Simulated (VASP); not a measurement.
Wanted: the native input for a VASP 6.6.1 run.

```
Task                   : single point
Functional             : LDA
Potentials or basis    : VASP PAW LDA potentials, release 64 (Au)
Cutoff                 : 500 eV
k mesh                 : 14 × 14 × 14
Occupations            : gaussian, width 0.1 eV
Spin                   : no spin polarisation
Dipole correction      : no
Further INCAR settings : ALGO = Normal; EDIFF = 1e-06; NBANDS = 12
```

The structure of Au lies in POSCAR:

```
Au
1.0
   -1.6062914272      1.6062914272      1.6062914272
    1.6062914272     -1.6062914272      1.6062914272
    1.6062914272      1.6062914272     -1.6062914272
Au
1
Direct
    0.0000000000      0.0000000000      0.0000000000
```

This isn't the form of Au at room conditions, which is fcc.

These files were run (other wordings do the same):

INCAR

```
PREC = Accurate
ENCUT = 500
EDIFF = 1E-6
ISMEAR = 0
SIGMA = 0.1
LREAL = F
LASPH = T
NELM = 120
ALGO = Normal
ISIF = 2
LWAVE = F
LCHARG = T
LELF = T
LVHAR = T
NBANDS = 12
GGA_COMPAT = F
```

KPOINTS

```
Automatic mesh
0
Gamma
  14 14 14
```

Potentials or basis: VASP PAW LDA potentials, release 64 (Au).

Launch:

```bash
$ cat potpaw_LDA.64/Au/POTCAR > POTCAR
$ mpirun -np 1 vasp_std > vasp.out
```

It gave:

* Pressure: 0.5 GPa
* Band gap on the k mesh: zero (an odd number of electrons rules out a gap without spin polarisation)

Caveat: spin-orbit coupling is left out, which moves the levels of the heavy elements.

It took 11 s on 1 thread of Intel Xeon 8481C (shared host), peak memory 0.13 GiB.
